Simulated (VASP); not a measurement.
A run of VASP 6.6.1 is set up as follows.

Contents of POSCAR:

```
MgO
1.0
    0.0000000000      2.1021086852      2.1967035760
    2.1021086852      0.0000000000      2.1967035760
    2.1021086852      2.1021086852      0.0000000000
Mg O
1 1
Direct
    0.0000000000      0.0000000000      0.0000000000
    0.5000000000      0.5000000000      0.5000000000
```

The input INCAR.step1:

```
ALGO = Normal
EDIFF = 1E-5
ENCUT = 920
GGA = PE
GGA_COMPAT = F
ISMEAR = 0
LASPH = T
LCHARG = F
LREAL = F
LWAVE = T
NBANDS = 15
NELM = 120
PREC = Accurate
SIGMA = 0.05
```

Contents of INCAR.step2:

```
ALGO = Normal
EDIFF = 1E-6
ENCUT = 920
GGA_COMPAT = F
ISIF = 2
ISMEAR = 0
ISTART = 1
LASPH = T
LCHARG = F
LMIXTAU = T
LREAL = F
LWAVE = F
METAGGA = R2SCAN
NBANDS = 15
NELM = 120
PREC = Accurate
SIGMA = 0.05
```

The input KPOINTS:

```
k-points
0
Gamma
  10 10 10
```

Potentials or basis: VASP PAW PBE potentials, release 64 (Mg_sv, O).

Launch:

```bash
$ cat potpaw_PBE.64/Mg_sv/POTCAR potpaw_PBE.64/O/POTCAR > POTCAR
$ cp INCAR.step1 INCAR
$ mpirun -np 1 vasp_std > vasp.out
$ cp INCAR.step2 INCAR
$ mpirun -np 1 vasp_std > vasp.out
```

Problem. What does it give for the band gap on the k mesh?

Solution. 5.20 eV.

Problem. What does it give for the pressure?

Solution. -5.6 GPa.

Stress tensor (GPa, compression positive):
```
 -3.32   0.00   0.00
  0.00  -3.32   0.00
  0.00   0.00 -10.15
```

Caveat: the cell differs from its parent crystal (strain +0.0450 x Voigt [0, 0, 1, 0, 0, 0]); the stress differs along the axes, from -10 to -3 GPa; the PAW data sets were made with another functional, which shifts forces and pressure a little.

Timing: the r2SCAN single point behind this (2 atoms in its input) took 3.2 min (wall time) on one MPI rank of AMD EPYC 7R13 (Zen 3). The host was shared with other jobs.
